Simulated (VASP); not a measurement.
A run of VASP 6.6.1 is set up as follows.

Contents of POSCAR:

```
SrTiO3
1.0
    3.9052800000      0.0000000000      0.0000000000
    0.0000000000      3.9052800000      0.0000000000
    0.0000000000      0.0000000000      3.9052800000
Sr Ti O
1 1 3
Direct
    0.5000000000      0.5000000000      0.5000000000
    0.0000000000      0.0000000000      0.0000000000
    0.5000000000      0.0000000000      0.0000000000
    0.0000000000      0.5000000000      0.0000000000
    0.0000000000      0.0000000000      0.5000000000
```

File INCAR.step1:

```
PREC = Accurate ; ENCUT = 600
ISMEAR = 0 ; SIGMA = 0.02
LREAL = False ; LASPH = True
NELM = 100 ; GGA = PE
ALGO = Normal ; EDIFF = 1E-4
LWAVE = True ; LCHARG = False
```

File INCAR.step2:

```
PREC = Accurate ; ENCUT = 600
EDIFF = 1E-6 ; ISMEAR = 0
SIGMA = 0.02 ; LREAL = False
LASPH = True ; NELM = 100
ALGO = Normal ; ISIF = 3
LWAVE = False ; LCHARG = False
METAGGA = R2SCAN ; LMIXTAU = True
IBRION = 2 ; NSW = 100
EDIFFG = -0.005 ; ISTART = 1
```

File KPOINTS:

```
regular mesh
0
Gamma
  8 8 8
```

Potentials or basis: VASP PAW PBE potentials, release 64 (Sr_sv, Ti_sv, O).

Run with:

```bash
$ cat potpaw_PBE.64/Sr_sv/POTCAR potpaw_PBE.64/Ti_sv/POTCAR potpaw_PBE.64/O/POTCAR > POTCAR
$ cp INCAR.step1 INCAR
$ mpirun -np 1 vasp_std > vasp.out
$ cp INCAR.step2 INCAR
$ mpirun -np 1 vasp_std > vasp.out
```

(1) What does it give for the space group after relaxing (to 0.1 Å)?

(2) What does it give for the band gap on the k mesh?

## Answers

(1) Pm-3m (No. 221).

(2) 2.27 eV (least direct gap 2.65 eV).

Cost: the r2SCAN cell relaxation behind this (5 atoms in its input) needed 2.6 min on one MPI rank of Intel Xeon 6975P-C (Granite Rapids). The host was shared with other jobs.
